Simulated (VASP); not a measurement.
# GeSe in VASP: a series of runs

The runs below take GeSe through single point, molecular dynamics, with PBE+D3(BJ).

All numbers are computed with VASP 6.6.1; they aren't measurements. Logs are shortened: lines on timing, memory, paths and dates and some standing lists are left out, and cuts for length are marked.

**1. The cell of the first run**

It takes space group Pnma (No. 62, orthorhombic). The conventional cell has a = 10.833 Å, b = 3.836 Å, c = 4.395 Å, α = 90.00°, β = 90.00°, γ = 90.00°. Ge (site symmetry m) has 6 Se at 2.57 to 3.37 Å and 2 Ge at 3.39 Å within 3.4 Å. Within 3.4 Å of Se (site symmetry m) lie 6 Ge at 2.57 to 3.37 Å.

**2. Single point, PBE+D3(BJ)**

Input file INCAR:

```
PREC = Accurate
ENCUT = 500
EDIFF = 1E-6
ISMEAR = 0
SIGMA = 0.1
LREAL = False
LASPH = True
NELM = 120
ALGO = Normal
ISIF = 2
LWAVE = False
LCHARG = False
GGA = PE
IVDW = 12
NBANDS = 94
ISYM = 0
GGA_COMPAT = False
```

Input file KPOINTS:

```
Automatic mesh
0
Gamma
  2 2 1
  0.5 0.5 0
```

Input file POSCAR:

```
GeSe
1.0
    0.0000000000     -3.8355000000     -4.3954000000
    0.0000000000     -3.8355000000      4.3954000000
  -10.8330000000      0.0000000000      0.0000000000
Ge Se
8 8
Direct
    0.8193500000      0.4306500000      0.6210100000
    0.3193500000      0.9306500000      0.6210100000
    0.3193500000      0.4306500000      0.8789900000
    0.8193500000      0.9306500000      0.8789900000
    0.6806500000      0.5693500000      0.1210100000
    0.1806500000      0.0693500000      0.1210100000
    0.1806500000      0.5693500000      0.3789900000
    0.6806500000      0.0693500000      0.3789900000
    0.8762000000      0.3738000000      0.8535000000
    0.3762000000      0.8738000000      0.8535000000
    0.8762000000      0.8738000000      0.6465000000
    0.3762000000      0.3738000000      0.6465000000
    0.1238000000      0.1262000000      0.3535000000
    0.6238000000      0.6262000000      0.3535000000
    0.1238000000      0.6262000000      0.1465000000
    0.6238000000      0.1262000000      0.1465000000
```

Potentials or basis: VASP PAW PBE potentials, release 64 (Ge_d, Se).

Started as:

```
> cat potpaw_PBE.64/Ge_d/POTCAR potpaw_PBE.64/Se/POTCAR > POTCAR
> mpirun -np 1 vasp_std > vasp.out
```

OUTCAR:

```text
PREC = Accurate
   ENCUT = 500
   EDIFF = 1E-6
   ISMEAR = 0
   LREAL = False
   LASPH = True
   NELM = 120
   ISIF = 2
   GGA = PE
   IVDW = 12
   ISYM = 0
 IVDW          = 12

 ion  position               nearest neighbor table
   1  0.819  0.431  0.621-   9 2.57  11 2.58  12 2.58
   2  0.319  0.931  0.621-  10 2.57  11 2.58  12 2.58
   3  0.319  0.431  0.879-  12 2.57  10 2.58   9 2.58
   4  0.819  0.931  0.879-  11 2.57  10 2.58   9 2.58
   5  0.681  0.569  0.121-  14 2.57  15 2.58  16 2.58
   6  0.181  0.069  0.121-  13 2.57  15 2.58  16 2.58
[... 8 lines left out ...]
  15  0.124  0.626  0.147-   7 2.57   6 2.58   5 2.58
  16  0.624  0.126  0.147-   8 2.57   6 2.58   5 2.58

IMPORTANT INFORMATION: All symmetrisations will be switched off!
NOSYMM: (Re-)initialisation of all symmetry stuff for point group C_1.

----------------------------------------------------------------------------------------

                                     Primitive cell

  volume of cell :     365.2575

  direct lattice vectors                    reciprocal lattice vectors
     0.000000000 -3.835500000 -4.395400000     0.000000000 -0.130361100 -0.113755290
     0.000000000 -3.835500000  4.395400000     0.000000000 -0.130361100  0.113755290
   -10.833000000  0.000000000  0.000000000    -0.092310533  0.000000000  0.000000000

  length of vectors
     5.833575354  5.833575354 10.833000000     0.173015266  0.173015266  0.092310533

  position of ions in fractional coordinates (direct lattice)
     0.819350000  0.430650000  0.621010000
     0.319350000  0.930650000  0.621010000
     0.319350000  0.430650000  0.878990000
     0.819350000  0.930650000  0.878990000
     0.680650000  0.569350000  0.121010000
     0.180650000  0.069350000  0.121010000
[... 8 lines left out ...]
     0.123800000  0.626200000  0.146500000
     0.623800000  0.126200000  0.146500000

  ion indices of the primitive-cell ions
   primitive index   ion index
                 1           1
                 2           2
                 3           3
                 4           4
                 5           5
                 6           6
[... 8 lines left out ...]
                15          15
                16          16

----------------------------------------------------------------------------------------

 KPOINTS: Automatic mesh

Automatic generation of k-mesh.
 Grid dimensions read from file:
 generate k-points for:    2    2    1

 Generating k-lattice:

  Cartesian coordinates                     Fractional coordinates (reciprocal lattice)
     0.000000000 -0.065180550 -0.056877645     0.500000000  0.000000000  0.000000000
     0.000000000 -0.065180550  0.056877645     0.000000000  0.500000000  0.000000000
    -0.092310533  0.000000000  0.000000000     0.000000000  0.000000000  1.000000000

  Length of vectors
     0.086507633  0.086507633  0.092310533

  Shift w.r.t. Gamma in fractional coordinates (k-lattice)
     0.500000000  0.500000000  0.000000000

 Subroutine IBZKPT returns following result:
 ===========================================

 Found      2 irreducible k-points:

 Following reciprocal coordinates:
            Coordinates               Weight
  0.250000  0.250000  0.000000      2.000000
 -0.250000  0.250000  0.000000      2.000000
   k-points           NKPTS =      2   k-points in BZ     NKDIM =      2   number of bands    NBANDS=     94
   number of dos      NEDOS =    301   number of ions     NIONS =     16
   total plane-waves  NPLWV = 184320
   dimension x,y,z NGX =    48 NGY =   48 NGZ =   80
   dimension x,y,z NGXF=    96 NGYF=   96 NGZF=  160
   ions per type =               8   8
   NGX,Y,Z   is equivalent  to a cutoff of  13.68, 13.68, 12.28 a.u.
   NGXF,Y,Z  is equivalent  to a cutoff of  27.36, 27.36, 24.55 a.u.
 SYSTEM =  unknown system
   PREC   = accura    normal or accurate (medium, high low for compatibility)
   ISTART =      0    job   : 0-new  1-cont  2-samecut
   ICHARG =      2    charge: 1-file 2-atom 10-const
   ISPIN  =      1    spin polarized calculation?
   LNONCOLLINEAR =      F non collinear calculations
   LSORBIT =      F    spin-orbit coupling
   LASPH  =      T    aspherical Exc in radial PAW
   ENCUT  =  500.0 eV  36.75 Ry    6.06 a.u.  10.64 10.64 19.75*2*pi/ulx,y,z
   NELM   =    120;   NELMIN=  2; NELMDL= -5     # of ELM steps
   EDIFF  = 0.1E-05   stopping-criterion for ELM
   LREAL  =      F    real-space projection
   EDIFFG = 0.1E-04   stopping-criterion for IOM
   NSW    =      0    number of steps for IOM
   IBRION =     -1    ionic relax: 0-MD 1-quasi-New 2-CG
   NFREE  =      0    steps in history (QN), initial steepest desc. (CG)
   ISIF   =      2    stress and relaxation
   ISYM   =      0    0-nonsym 1-usesym 2-fastsym
   POTIM  = 0.5000    time-step for ionic-motion
   TEBEG  =    0.0;   TEEND  =   0.0 temperature during run
   PSTRESS=    0.0 pullay stress
   NELECT =     160.0000    total number of electrons
   NUPDOWN=      -1.0000    fix difference up-down
   EMIN   =  10.00;   EMAX   =-10.00  energy-range for DOS
   EFERMI =   0.00;   METHOD = LEGACY
   ISMEAR =     0;   SIGMA  =   0.10  broadening in eV -4-tet -1-fermi 0-gaus
   EFERMI_NEDOS =   21; number of points for ismear=-14 and -15
   IALGO  =     38    algorithm
   IMIX   =      4    mixing-type and parameters
     AMIX     =   0.40;   BMIX     =  1.00
     AMIX_MAG =   1.60;   BMIX_MAG =  1.00
  volume/ion in A,a.u.               =      22.83       154.05
  Fermi-wavevector in a.u.,A,eV,Ry     =   1.243317  2.349528 21.032383  1.545837
  Thomas-Fermi vector in A             =   2.377633
   LORBIT       =      0    0 simple, 1 ext, 2 COOP (PROOUT), +10 PAW based schemes
   GGA     = PE    functional components
   LHFCALC =     F    Hartree Fock is set to
   AEXX    =    0.0000 exact exchange contribution
   IVDW    =    12    specifies the selected vdW correction
   LEPSILON=     F    determine dielectric tensor
   LRPA    =     F    only Hartree local field effects (RPA)
 non-spin polarized calculation
 Gauss-broadening in eV      SIGMA  =   0.10
  energy-cutoff  :      500.00
  volume of cell :      365.26
 maximum number of plane-waves:      9288
 NGX is ok and might be reduce to    42
   NGX = 21   NGY = 21   NGZ = 39

 number of electron     160.0000039 magnetization

 Free energy of the ion-electron system (eV)
  ---------------------------------------------------
  ext. energy  EPLUGINS =         0.00000000
  ---------------------------------------------------
  free energy    TOTEN  =       -67.37186732 eV

  energy without entropy =      -67.37186732  energy(sigma->0) =      -67.37186732

 E-fermi :   4.6842     XC(G=0):  -9.9581

 val. band max:        4.2207237901   @ k =  -0.2500   0.2500   0.0000
 cond. band min:       5.4414920303   @ k =  -0.2500   0.2500   0.0000
 fundamental gap:      1.2207682402
 Fermi energy:         4.6842156008

 k-point     1 :       0.2500    0.2500    0.0000
  band No.  band energies     occupation
      1     -20.1299      2.00000
      2     -20.1276      2.00000
      3     -20.1275      2.00000
      4     -20.1274      2.00000
      5     -20.1256      2.00000
      6     -20.1255      2.00000
[... 84 lines left out ...]
     91       7.7773      0.00000
     92       8.1331      0.00000

 k-point     2 :      -0.2500    0.2500    0.0000
  band No.  band energies     occupation
      1     -20.1333      2.00000
      2     -20.1288      2.00000
      3     -20.1283      2.00000
      4     -20.1266      2.00000
      5     -20.1266      2.00000
      6     -20.1245      2.00000
[... 84 lines left out ...]
     91       7.9402      0.00000
     92       8.0141      0.00000
 [bands above 92 left out]

------------------------ aborting loop because EDIFF is reached ----------------------------------------

 Edisp (eV)   -5.75387

 E8    (eV) :    -2.4703

  FORCE on cell =-STRESS in cart. coord.  units (eV):
  Direction    XX          YY          ZZ          XY          YZ          ZX
  --------------------------------------------------------------------------------------
  -------------------------------------------------------------------------------------
  Total      18.54850     5.07839    -1.17494    -0.00005    -0.00011     0.00046
  in kB      81.36173    22.27602    -5.15381    -0.00022    -0.00047     0.00204
  external pressure =       32.83 kB  Pullay stress =        0.00 kB

 VOLUME and BASIS-vectors are now :
 -----------------------------------------------------------------------------
  energy-cutoff  :      500.00
  volume of cell :      365.26
      direct lattice vectors                 reciprocal lattice vectors
     0.000000000 -3.835500000 -4.395400000     0.000000000 -0.130361100 -0.113755290
     0.000000000 -3.835500000  4.395400000     0.000000000 -0.130361100  0.113755290
   -10.833000000  0.000000000  0.000000000    -0.092310533  0.000000000  0.000000000

 POSITION                                       TOTAL-FORCE (eV/Angst)
 -----------------------------------------------------------------------------------
     -6.72740     -4.79438     -1.70849        -0.099548      0.000001     -0.238016
     -6.72740     -4.79438      2.68691        -0.099709      0.000005     -0.237947
     -9.52210     -2.87663      0.48921         0.099600      0.000019     -0.237950
     -9.52210     -6.71213      0.48921         0.099804     -0.000021     -0.237872
     -1.31090     -4.79438     -0.48921        -0.099674      0.000006      0.237928
     -1.31090     -0.95887     -0.48921        -0.099714      0.000000      0.237913
[... 8 lines left out ...]
     -1.58703     -2.87662      2.20825         0.648956     -0.000037     -0.149302
     -1.58703     -2.87663     -2.18715         0.648946      0.000018     -0.149300
 -----------------------------------------------------------------------------------
    total drift:                                0.000420      0.000088      0.000032

  FREE ENERGIE OF THE ION-ELECTRON SYSTEM (eV)
  ---------------------------------------------------
  free  energy   TOTEN  =       -73.1257377270 eV

  energy  without entropy=      -73.1257377270  energy(sigma->0) =      -73.12573773
```

Run time: 89 s. Hardware: 1 thread of AMD EPYC 9R45 (Zen 5), shared host; peak memory 0.42 GiB.

What came out:

```
Free energy                : -73.1257 eV
Pressure                   : 3.3 GPa
Largest force              : 0.666 eV/Å
Band gap on the k mesh     : 1.22 eV
Dispersion energy per atom : -0.360 eV
```

Forces on the atoms (eV/Å):
```
Ge  -0.100  0.000 -0.238
Ge  -0.100  0.000 -0.238
Ge   0.100  0.000 -0.238
Ge   0.100  0.000 -0.238
Ge  -0.100  0.000  0.238
Ge  -0.100  0.000  0.238
Ge   0.100  0.000  0.238
Ge   0.100  0.000  0.238
Se  -0.649  0.000  0.149
Se  -0.649  0.000  0.149
Se   0.649  0.000  0.149
Se   0.649  0.000  0.149
Se  -0.649  0.000 -0.149
Se  -0.649  0.000 -0.149
Se   0.649  0.000 -0.149
Se   0.649  0.000 -0.149
```

Stress tensor (GPa, compression positive):
```
 8.14  0.00  0.00
 0.00  2.23  0.00
 0.00  0.00 -0.52
```

Levels at points of the mesh, in eV from the valence-band top:
```csv
k point,band 77,band 78,band 79,band 80,band 81,band 82,band 83,band 84
"(0.25, 0.25, 0.00)",-0.57,-0.55,-0.54,-0.35,1.29,1.43,1.91,1.91
```

Caveat: the k points lie up to 0.58 Å⁻¹ apart.

**3. Single point, PBE+D3(BJ) (dynamics (nve) at 1800 K, volume x 1.06, from the last frame before)**

Input file INCAR:

```
SYSTEM = GeSe
ALGO     = Normal         ! electronic algorithm
EDIFF    = 1E-6           ! SCF threshold, eV
ENCUT    = 410            ! plane-wave cutoff, eV
GGA      = PE             ! functional
GGA_COMPAT= .FALSE.      
ISIF     = 2              ! what is computed and relaxed
ISMEAR   = -1             ! smearing method
IVDW     = 12             ! dispersion correction
LASPH    = .TRUE.         ! aspherical terms in the spheres
LCHARG   = .FALSE.        ! write CHGCAR
LREAL    = .FALSE.        ! projectors in reciprocal space
LWAVE    = .FALSE.        ! write WAVECAR
NBANDS   = 94             ! bands
NELM     = 120            ! most SCF steps
PREC     = Accurate       ! precision mode
SIGMA    = 0.1551         ! smearing width, eV
```

KPOINTS is that of step 2.

Input file POSCAR:

```
GeSe
1.0
    0.0000000000     -3.9107249804     -4.4816061997
    0.0000000000     -3.9107249804      4.4816061997
  -11.0454657053      0.0000000000      0.0000000000
Ge Se
8 8
Direct
    0.8234866712      0.4247361071      0.6191040000
    0.3195421820      0.9397117989      0.6236155345
    0.3145440010      0.4338896052      0.8765805135
    0.8167725920      0.9277308016      0.8837487943
    0.6724887993      0.5700813186      0.1210633427
    0.1694738903      0.0584815411      0.1236242125
    0.1861072836      0.5660826594      0.3771881703
    0.6973895858      0.0586871045      0.3746182470
    0.8762405649      0.3810933117      0.8508223420
    0.3759325007      0.8742257243      0.8572741297
    0.8695190243      0.8789089614      0.6470682351
    0.3635536355      0.3810101001      0.6441667730
    0.1270770249      0.1226147854      0.3547776169
    0.6273404197      0.6334217215      0.3570763882
    0.1296634818      0.6170668597      0.1425364980
    0.6308528650      0.1306036463      0.1466984773
```

Potentials or basis: VASP PAW PBE potentials, release 64 (Ge_d, Se).

Started as:

```
> cat potpaw_PBE.64/Ge_d/POTCAR potpaw_PBE.64/Se/POTCAR > POTCAR
> mpirun -np 1 vasp_std > vasp.out
```

Wall time 66 s (1 thread of AMD EPYC 9R45 (Zen 5), shared host); peak memory 0.33 GiB.

The run converged. Its results:

| Property | Result |
| --- | --- |
| Free energy | -73.1501 eV |
| Pressure | -2.0 GPa |
| Largest force | 0.749 eV/Å |
| Band gap on the k mesh | 1.25 eV |
| Dispersion energy per atom | -0.353 eV |

Forces in eV/Å, atoms in the order of the input:
```
Ge  -0.362 -0.005  0.257
Ge  -0.308  0.119  0.006
Ge   0.288 -0.006 -0.176
Ge   0.571 -0.108  0.071
Ge  -0.468 -0.038 -0.184
Ge  -0.217 -0.271 -0.134
Ge   0.336 -0.002  0.235
Ge  -0.079 -0.053  0.743
Se  -0.557  0.222 -0.022
Se  -0.332 -0.081  0.093
Se   0.266  0.003 -0.266
Se   0.457 -0.162 -0.304
Se  -0.414 -0.181 -0.324
Se  -0.115  0.280 -0.413
Se   0.280  0.054  0.232
Se   0.653  0.229  0.185
```

Stress tensor (GPa, compression positive):
```
 2.54 -0.10 -0.18
-0.10 -2.99 -0.24
-0.18 -0.24 -5.52
```

Levels at points of the mesh, in eV from the valence-band top:
```
           k point  band 77  band 78  band 79  band 80  band 81  band 82  band 83  band 84
(0.25, 0.25, 0.00)    -0.53    -0.49    -0.45    -0.29     1.34     1.49     1.85     2.00
```

Caveat: the k points lie up to 0.57 Å⁻¹ apart; the cell differs from its parent crystal (dynamics (nve) at 1800 K, volume x 1.06, from the last frame before). A k mesh can miss the band edges.

**4. Molecular dynamics, PBE+D3(BJ) (dynamics (nve) at 1800 K, volume x 1.06, from the last frame before)**

Input file INCAR:

```
PREC = Normal ; ENCUT = 350
EDIFF = 1E-5 ; ISMEAR = -1
SIGMA = 0.1551 ; LREAL = False
LASPH = True ; NELM = 120
ALGO = Normal ; ISIF = 2
LWAVE = False ; LCHARG = False
GGA = PE ; IVDW = 12
NBANDS = 94 ; IBRION = 0
NSW = 18 ; POTIM = 1.5
TEBEG = 1800.0 ; TEEND = 1800.0
ISYM = 0 ; NELMIN = 4
RANDOM_SEED = 85440 0 0 ; MDALGO = 1
ANDERSEN_PROB = 0.0 ; GGA_COMPAT = False
MAXMIX = 40
```

KPOINTS is that of step 3.

Input file POSCAR:

```
GeSe
1.0
    0.0000000000     -3.9107249804     -4.4816061997
    0.0000000000     -3.9107249804      4.4816061997
  -11.0454657053      0.0000000000      0.0000000000
Ge Se
8 8
Direct
    0.8193500000      0.4306500000      0.6210100000
    0.3193500000      0.9306500000      0.6210100000
    0.3193500000      0.4306500000      0.8789900000
    0.8193500000      0.9306500000      0.8789900000
    0.6806500000      0.5693500000      0.1210100000
    0.1806500000      0.0693500000      0.1210100000
    0.1806500000      0.5693500000      0.3789900000
    0.6806500000      0.0693500000      0.3789900000
    0.8762000000      0.3738000000      0.8535000000
    0.3762000000      0.8738000000      0.8535000000
    0.8762000000      0.8738000000      0.6465000000
    0.3762000000      0.3738000000      0.6465000000
    0.1238000000      0.1262000000      0.3535000000
    0.6238000000      0.6262000000      0.3535000000
    0.1238000000      0.6262000000      0.1465000000
    0.6238000000      0.1262000000      0.1465000000
```

Started as:

```
> cat potpaw_PBE.64/Ge_d/POTCAR potpaw_PBE.64/Se/POTCAR > POTCAR
> mpirun -np 1 vasp_std > vasp.out
```

Run time: 4.7 min. Hardware: 1 thread of AMD EPYC 9R45 (Zen 5), shared host; peak memory 0.25 GiB.

The run converged. Its results:

- Dispersion energy per atom: -0.353 eV

The path:
| step | potential energy change (eV) | largest force (eV/Å) | pressure (GPa) | volume (Å³) | temperature (K) |
| --- | --- | --- | --- | --- | --- |
| 1 | 0.0000 | 0.4128 | -1.77 | 387.17 | 1798 |
| 2 | 0.0125 | 0.5026 | -1.83 | 387.17 | 1791 |
| 3 | 0.0329 | 0.5935 | -2.16 | 387.17 | 1781 |
| 4 | 0.0605 | 0.6896 | -2.27 | 387.17 | 1766 |
| 5 | 0.0950 | 0.7876 | -2.00 | 387.17 | 1749 |
| 6 | 0.1361 | 0.8891 | -2.17 | 387.17 | 1728 |
| 7 | 0.1836 | 0.9916 | -2.22 | 387.17 | 1703 |
| 8 | 0.2370 | 1.0962 | -2.18 | 387.17 | 1676 |
| 9 | 0.2957 | 1.2030 | -2.18 | 387.17 | 1646 |
| 10 | 0.3594 | 1.3093 | -2.26 | 387.17 | 1613 |
| 11 | 0.4275 | 1.4160 | -2.25 | 387.17 | 1578 |
| 12 | 0.4994 | 1.5218 | -2.25 | 387.17 | 1541 |
| 13 | 0.5747 | 1.6265 | -2.25 | 387.17 | 1502 |
| 14 | 0.6528 | 1.7278 | -2.25 | 387.17 | 1462 |
| 15 | 0.7332 | 1.8272 | -2.22 | 387.17 | 1420 |
| 16 | 0.8152 | 1.9217 | -2.18 | 387.17 | 1378 |
| 17 | 0.8983 | 2.0108 | -2.14 | 387.17 | 1335 |
| 18 | 0.9815 | 2.0950 | -2.12 | 387.17 | 1292 |

Caveat: the k points lie up to 0.57 Å⁻¹ apart; the cell differs from its parent crystal (dynamics (nve) at 1800 K, volume x 1.06, from the last frame before); the cutoff is under 1.25 times the usual one of these potentials, so pressure, stress and relaxed cells hold a basis-set (Pulay) error.

**5. The runs side by side**

| task | cell | cutoff (eV) | smearing | gap on the mesh (eV) | pressure (GPa) | largest force (eV/Å) |
| --- | --- | --- | --- | --- | --- | --- |
| single point | a = 5.834, b = 5.834, c = 10.833 Å, angles 90.0, 90.0, 97.8°, 16 atoms | 500 | gaussian 0.1 eV | 1.22 | 3.3 | 0.67 |
| single point | a = 5.948, b = 5.948, c = 11.045 Å, angles 90.0, 90.0, 97.8°, 16 atoms | 410 | fermi-dirac 0.1551 eV | 1.25 | -2.0 | 0.75 |
| molecular dynamics | a = 5.948, b = 5.948, c = 11.045 Å, angles 90.0, 90.0, 97.8°, 16 atoms | 350 | fermi-dirac 0.1551 eV | - | - | - |

Alike in all rows: level PBE+D3(BJ); potentials or basis VASP PAW PBE potentials, release 64 (Ge_d, Se); no spin polarisation; k mesh 2 × 2 × 1, shifted.

Caveats: all runs use coarse meshes; the cutoff is under 1.25 times the usual one of these potentials, so pressure, stress and relaxed cells hold a basis-set (Pulay) error (some runs).

Absolute energies hang on the potentials; compare differences alone.
